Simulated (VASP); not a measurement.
Write the native input for VASP 6.6.1 that does the following.

* Task: single point
* Functional: LDA
* Potentials or basis: VASP PAW LDA potentials, release 64 (Hg)
* Cutoff: 520 eV
* k mesh: 13 × 13 × 7
* Occupations: fermi-dirac, width 0.1 eV
* Spin: no spin polarisation
* Dipole correction: no
* Further INCAR settings: ALGO = Normal; EDIFF = 1e-06; NBANDS = 19

The structure of Hg lies in POSCAR:

```
Hg
1.0
    3.2342789035      0.0000000000      0.0000000000
   -1.6171394517      2.8009676934      0.0000000000
    0.0000000000      0.0000000000      5.4860954896
Hg
2
Direct
    0.3333333333      0.6666666667      0.2500000000
    0.6666666667      0.3333333333      0.7500000000
```

One way to write it, as run:

INCAR

```
PREC     = Accurate       # precision mode
ENCUT    = 520            # plane-wave cutoff, eV
EDIFF    = 1E-6           # SCF threshold, eV
ISMEAR   = -1             # smearing method
SIGMA    = 0.1            # smearing width, eV
LREAL    = F              # projectors in reciprocal space
LASPH    = T              # aspherical terms in the spheres
NELM     = 60             # most SCF steps
ALGO     = Normal         # electronic algorithm
ISIF     = 2              # what is computed and relaxed
LWAVE    = F              # write WAVECAR
LCHARG   = T              # write CHGCAR
GGA      = CA             # functional
LELF     = T              # ELF
LVHAR    = T            
NBANDS   = 19             # bands
```

KPOINTS

```
Automatic mesh
0
Gamma
  13 13 7
```

Potentials or basis: VASP PAW LDA potentials, release 64 (Hg).

Command:

```console
$ cat potpaw_LDA.64/Hg/POTCAR > POTCAR
$ mpirun -np 1 vasp_std > vasp.out
```

Results of the run:

```yaml
Pressure: -3.2 GPa
Band_gap_on_the_k_mesh: zero (bands 12 and 13 overlap by 1.41 eV)
```

Caveat: the cell stands under tension; spin-orbit coupling is left out, which moves the levels of the heavy elements.

Wall time 84 s on 1 thread of Oxide Virtual Turin-like Processor, with other jobs on the host, peak memory 0.15 GiB.
